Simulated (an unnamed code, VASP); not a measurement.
## MoS2: VASP beside the unnamed code

Contents of INCAR:

```
PREC     = Accurate       # precision mode
ENCUT    = 600            # plane-wave cutoff, eV
EDIFF    = 1E-6           # SCF threshold, eV
ISMEAR   = 0              # smearing method
SIGMA    = 0.02           # smearing width, eV
LREAL    = F              # projectors in reciprocal space
LASPH    = T              # aspherical terms in the spheres
NELM     = 60             # most SCF steps
ALGO     = Normal         # electronic algorithm
ISIF     = 3              # what is computed and relaxed
LWAVE    = F              # write WAVECAR
LCHARG   = F              # write CHGCAR
GGA      = PS             # functional
IBRION   = 2              # ionic algorithm
NSW      = 100            # ionic steps
EDIFFG   = -0.005         # ionic threshold
```

The input KPOINTS:

```
Automatic mesh
0
Gamma
  12 12 2
```

Contents of POSCAR:

```
MoS2
1.0
    3.1841260822      0.0000000000      0.0000000000
   -1.5920630411      2.7575340760      0.0000000000
    0.0000000000      0.0000000000     17.3345999500
Mo S
1 2
Direct
    0.0000000000      0.0000000000      0.0000000000
    0.3333333300      0.6666666700      0.0894929800
    0.3333333300      0.6666666700      0.9105070200
```

Input for the unnamed code:

```yaml
crystal:
  lattice:
    - [3.1841260822, 0.0, 0.0]
    - [-1.5920630411, 2.757534076, 0.0]
    - [0.0, 0.0, 17.33459995]
  atoms:
    - { symbol: Mo, position: [0.0, 0.0, 0.0] }
    - { symbol: S, position: [0.33333333, 0.66666667, 0.08949298] }
    - { symbol: S, position: [0.33333333, 0.66666667, 0.91050702] }
basis:
  ecutwfc: 420
kpoints:
  mp_grid: { grid: [12, 12, 2] }
hamiltonian:
  xc: pbesol
scf:
  occupations: { method: gaussian, width: 0.02 }
output:
  forces: true
  stress: true
  eigenvalues: true
  write_density: true
  write_potential: true
  elf: true
  volumetric_format: npy
relax:
  adjacent_minimum: "off"
  f_tol: 0.005
  max_steps: 80
  cell: { stress_tol: 0.05 }
```

Alike in both runs: task relaxation of cell and atoms; functional PBEsol; k mesh 12 × 12 × 2; occupations gaussian, width 0.02 eV; no spin polarisation.

```csv
,VASP,unnamed code
version,VASP 6.6.1,unnamed code
potentials or method,"VASP PAW PBE potentials, release 64 (Mo_sv, S)","scalar-relativistic, plane waves, PAW"
plane-wave cutoff (eV),600,420
valence electrons in the cell,26,26
```

The unnamed code gave:

```
gap on the k mesh at the Fermi level, each at its own relaxed structure (eV)  : 1.80
relaxed volume (Å³/atom)                                                      : 49.39
relaxed length of the cell vector where the two differ most in proportion (Å) : 17.337
```

**Question.** What did VASP give for the same quantities?

**Answer.** gap on the k mesh at the Fermi level, each at its own relaxed structure (eV): 1.81; relaxed volume (Å³/atom): 49.48; relaxed length of the cell vector where the two differ most in proportion (Å): 17.376.

VASP's potentials were made for PBE, not for PBEsol. The unnamed code's warnings: xc potential rough in thin density.

How long it took:

|  | VASP | unnamed code |
| --- | --- | --- |
| wall time | not given | 40 s |
| run on | 1 core | 1 thread |
| processor | Intel Xeon Platinum 8259CL (Skylake/Cascade Lake) | Intel Xeon Platinum 8259CL (Skylake/Cascade Lake) |
| launch command | `mpirun -np 1 vasp_std > vasp.out` | `dft run input.yaml --threads 1 --pin off --max-ram 2560MiB --backend cpu --events-out ev --progress --plain --runs-dir out` |

Each time is that of a single run on a shared host, so it is rough. The unnamed code's time covers its whole relaxation, of 4 steps. The unnamed code was a development build.
